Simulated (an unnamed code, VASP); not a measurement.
Si2C3: VASP beside the unnamed code

```xyz
10
Lattice="2.6622 0.0000 0.0000 -1.3311 2.3055 0.0000 0.0000 0.0000 20.9090" Properties=species:S:1:pos:R:3 pbc="T T T"
Si    0.0000    1.5370    1.0748
Si    0.0000    1.5370    3.4983
Si    1.3311    0.7685   19.8342
Si    1.3311    0.7685   17.4107
C     0.0000    1.5370   18.7199
C     0.0000    1.5370    8.5631
C     0.0000    1.5370   12.3465
C     1.3311    0.7685    2.1891
C     1.3311    0.7685    8.5625
C     1.3311    0.7685   12.3459
```

Alike in both runs: task single point; functional PBE; k mesh 6 × 6 × 1; occupations gaussian, width 0.1 eV; collinear spin.

|  | VASP | unnamed code |
| --- | --- | --- |
| version | VASP 6.6.1 | unnamed code |
| potentials or method | VASP PAW PBE potentials, release 64 (Si, C) | scalar-relativistic, plane waves, PAW |
| plane-wave cutoff (eV) | 520 | 420 |
| valence electrons in the cell | 40 | 40 |

```tsv
	VASP	unnamed code	unnamed code less VASP
gap on the k mesh at the Fermi level (eV)	none	none	-
pressure (GPa)	-0.1	-0.1	-0.04
traceless stress, the component that is largest in VASP (GPa)	-0.33	-0.05	+0.279
rms of the force components (eV/Å)	0.019	0.009	-0.0099
net moment per atom (μB)	0.00	0.00	0.000
```

Atom by atom the forces differ by 0.010 eV/Å (rms over components). A gap of «none» marks a metal or a gap that the smearing closes. The unnamed code's warnings: seeded moment not kept.

The k mesh is coarse, so the values compare programs but aren't converged.

Run times:

|  | VASP | unnamed code |
| --- | --- | --- |
| wall time | not given | 14 s |
| run on | 1 core | 1 thread |
| processor | Intel Xeon Platinum 8488C (Sapphire Rapids) | Intel Xeon at 2.7 GHz |
| launch command | `mpirun -np 1 vasp_std > vasp.out` | `dft run input.yaml --threads 1 --pin off --max-ram 2560MiB --backend cpu --events-out ev --progress --plain --runs-dir out` |

Each time is that of a single run on a shared host, so it is rough. A time includes anything else that the run computed. The unnamed code was a development build.
